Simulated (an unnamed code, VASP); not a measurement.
One calculation of Y3NbO2, two programs

```
CELL_PARAMETERS angstrom
4.63111 0.00000 0.00000
-2.31556 4.01066 0.00000
0.00000 0.00000 6.33876
ATOMIC_POSITIONS crystal
Y 0.33333 0.66667 0.83767
Y 0.66667 0.33333 0.16233
Y 0.00000 0.00000 0.50000
Nb 0.00000 0.00000 0.00000
O 0.00000 0.00000 0.74955
O 0.00000 0.00000 0.25045
```

Alike in both runs: task relaxation of cell and atoms; functional PBE; k mesh 6 × 6 × 4; occupations gaussian, width 0.1 eV; no spin polarisation.

```csv
,VASP,unnamed code
version,VASP 6.6.1,unnamed code
potentials or method,"VASP PAW PBE potentials, release 64 (Y_sv, Nb_sv, O)","scalar-relativistic, plane waves, PAW"
plane-wave cutoff (eV),600,420
valence electrons in the cell,58,58
```

The unnamed code gave:

```
gap on the k mesh at the Fermi level, each at its own relaxed structure (eV)  : none
relaxed volume (Å³/atom)                                                      : 20.39
relaxed length of the cell vector where the two differ most in proportion (Å) : 9.213
```

Question: Which values does VASP return?

Answer: gap on the k mesh at the Fermi level, each at its own relaxed structure (eV): none; relaxed volume (Å³/atom): 20.21; relaxed length of the cell vector where the two differ most in proportion (Å): 9.001.

A gap of «none» marks a metal or a gap that the smearing closes.

Run times:

- unnamed code: 67 s of wall time on 1 thread of an Intel Xeon 6975P-C (Granite Rapids), started by `dft run input.yaml --threads 1 --pin off --max-ram 2560MiB --backend cpu --events-out ev --progress --plain --runs-dir out`.

Each run was timed once on a host shared with other jobs, which can slow it. The unnamed code's time covers its whole relaxation, of 18 steps. The unnamed code was a development build. These times show the scale of the cost.
